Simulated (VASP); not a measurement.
A run of VASP 6.6.1 is set up as follows.

File INCAR:

```
PREC = Accurate
ENCUT = 500
EDIFF = 1E-6
ISMEAR = 0
SIGMA = 0.2
LREAL = False
LASPH = True
NELM = 120
ALGO = Normal
ISIF = 2
LWAVE = False
LCHARG = True
GGA = PE
LELF = True
LVHAR = True
NBANDS = 37
GGA_COMPAT = False
```

Contents of KPOINTS:

```
Automatic mesh
0
Gamma
  4 4 2
```

The input POSCAR:

```
Tl4Te
1.0
    4.4889281408      0.0000000026      0.0000000000
   -2.2444640727      3.8875258044      0.0000000000
    0.0000000000      0.0000000000     10.9531304670
Tl Te
4 1
Direct
    0.6666666667      0.3333333333      0.8259965153
    0.6666666667      0.3333333333      0.1740034847
    0.3333333333      0.6666666667      0.3609773165
    0.3333333333      0.6666666667      0.6390226835
    0.0000000000      0.0000000000      0.0000000000
```

Potentials or basis: VASP PAW PBE potentials, release 64 (Tl_d, Te).

The run is started by

```console
$ cat potpaw_PBE.64/Tl_d/POTCAR potpaw_PBE.64/Te/POTCAR > POTCAR
$ mpirun -np 1 vasp_std > vasp.out
```

(1) Estimate the band gap on the k mesh.

(2) What does it give for the pressure?

(3) Estimate the largest force.

## Answers

(1) zero (bands 29 and 30 overlap by 1.95 eV).

(2) 0.2 GPa.

(3) 0.038 eV/Å.

Caveat: the k points lie up to 0.40 Å⁻¹ apart, too coarse for converged energies and pressures of a metal; spin-orbit coupling is left out, which moves the levels of the heavy elements.

The PBE single point behind this (5 atoms in its input) took 46 s on one MPI rank of Intel Xeon 8481C. The host was shared with other jobs, which can slow a run.
